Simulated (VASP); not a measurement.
Here is a VASP 6.6.1 calculation.

The input INCAR:

```
SYSTEM = B4Ir
ALGO     = Normal         ! electronic algorithm
EDIFF    = 1E-6           ! SCF threshold, eV
ENCUT    = 500            ! plane-wave cutoff, eV
GGA      = PE             ! functional
GGA_COMPAT= .FALSE.      
ISIF     = 2              ! what is computed and relaxed
ISMEAR   = -1             ! smearing method
LASPH    = .TRUE.         ! aspherical terms in the spheres
LCHARG   = .FALSE.        ! write CHGCAR
LREAL    = .FALSE.        ! projectors in reciprocal space
LWAVE    = .FALSE.        ! write WAVECAR
NBANDS   = 32             ! bands
NELECT   = 43.0         
NELM     = 120            ! most SCF steps
PREC     = Accurate       ! precision mode
SIGMA    = 0.1            ! smearing width, eV
```

The input KPOINTS:

```
k-points
0
G
  5 5 5
  0 0 0
```

POSCAR

```
B4Ir
1.0
   -3.0399620000      3.0399620000      2.7941840000
    3.0399620000     -3.0399620000      2.7941840000
    3.0399620000      3.0399620000     -2.7941840000
B Ir
8 2
Direct
    0.2351000000      0.9308000000      0.3043000000
    0.6808000000      0.8765000000      0.1957000000
    0.6265000000      0.9308000000      0.6957000000
    0.6808000000      0.4851000000      0.8043000000
    0.5149000000      0.3192000000      0.1957000000
    0.0692000000      0.7649000000      0.6957000000
    0.1235000000      0.3192000000      0.8043000000
    0.0692000000      0.3735000000      0.3043000000
    0.0000000000      0.0000000000      0.0000000000
    0.7500000000      0.2500000000      0.5000000000
```

Potentials or basis: VASP PAW PBE potentials, release 64 (B, Ir).

Command:

```bash
$ cat potpaw_PBE.64/B/POTCAR potpaw_PBE.64/Ir/POTCAR > POTCAR
$ mpirun -np 1 vasp_std > vasp.out
```

**Question.** Predict the largest force.

**Answer.** 6.529 eV/Å.

Forces on the atoms (eV/Å):
```
B    0.000  6.081 -2.377
B   -6.081  0.000 -2.377
B    0.000 -6.081 -2.377
B    6.081  0.000 -2.377
B    0.000 -6.081  2.377
B   -6.081  0.000  2.377
B    0.000  6.081  2.377
B    6.081  0.000  2.377
Ir   0.000  0.000  0.000
Ir   0.000  0.000  0.000
```

Caveat: the cell carries a net charge on a neutralising background, which shifts energy and pressure; an odd number of electrons without spin polarisation forces a metal; a magnetic or distorted state may lie lower.

The PBE single point behind this (10 atoms in its input) took 71 s of wall time on one MPI rank of Intel Xeon 8481C. The host was shared with other jobs.
